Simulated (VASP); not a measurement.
Input of a VASP 6.6.1 run:

File INCAR:

```
SYSTEM = MgS
PREC     = Accurate       ! precision mode
ENCUT    = 520            ! plane-wave cutoff, eV
EDIFF    = 1E-7           ! SCF threshold, eV
ISMEAR   = 0              ! smearing method
SIGMA    = 0.02           ! smearing width, eV
LREAL    = .False.        ! projectors in reciprocal space
LASPH    = .True.         ! aspherical terms in the spheres
NELM     = 120            ! most SCF steps
ALGO     = Normal         ! electronic algorithm
ISIF     = 2              ! what is computed and relaxed
LWAVE    = .False.        ! write WAVECAR
LCHARG   = .False.        ! write CHGCAR
GGA      = PS             ! functional
IBRION   = 2              ! ionic algorithm
NSW      = 60             ! ionic steps
EDIFFG   = -0.002         ! ionic threshold
GGA_COMPAT= .False.      
NELMIN   = 4
```

Contents of KPOINTS:

```
regular mesh
0
Gamma
  6 6 6
  0 0 0
```

Contents of POSCAR:

```
MgS
1.0
    0.0000000000      2.5652979395      2.6067573001
    2.5652979395      0.0000000000      2.6067573001
    2.5652979395      2.5652979395      0.0000000000
Mg S
1 1
Direct
    0.0000000000      0.0000000000      0.0000000000
    0.5000000000      0.5000000000      0.5000000000
```

Potentials or basis: VASP PAW PBE potentials, release 64 (Mg, S).

Command:

```bash
$ cat potpaw_PBE.64/Mg/POTCAR potpaw_PBE.64/S/POTCAR > POTCAR
$ mpirun -np 1 vasp_std > vasp.out
```

(1) Predict the band gap on the k mesh.

## Answers

(1) 2.68 eV (least direct gap 3.75 eV).

Caveat: the cell differs from its parent crystal (strained cell).

Run time: the PBEsol relaxation behind this (2 atoms in its input) took 8 s on one MPI rank of Intel Xeon 8481C. The host was shared, so the time is rough.
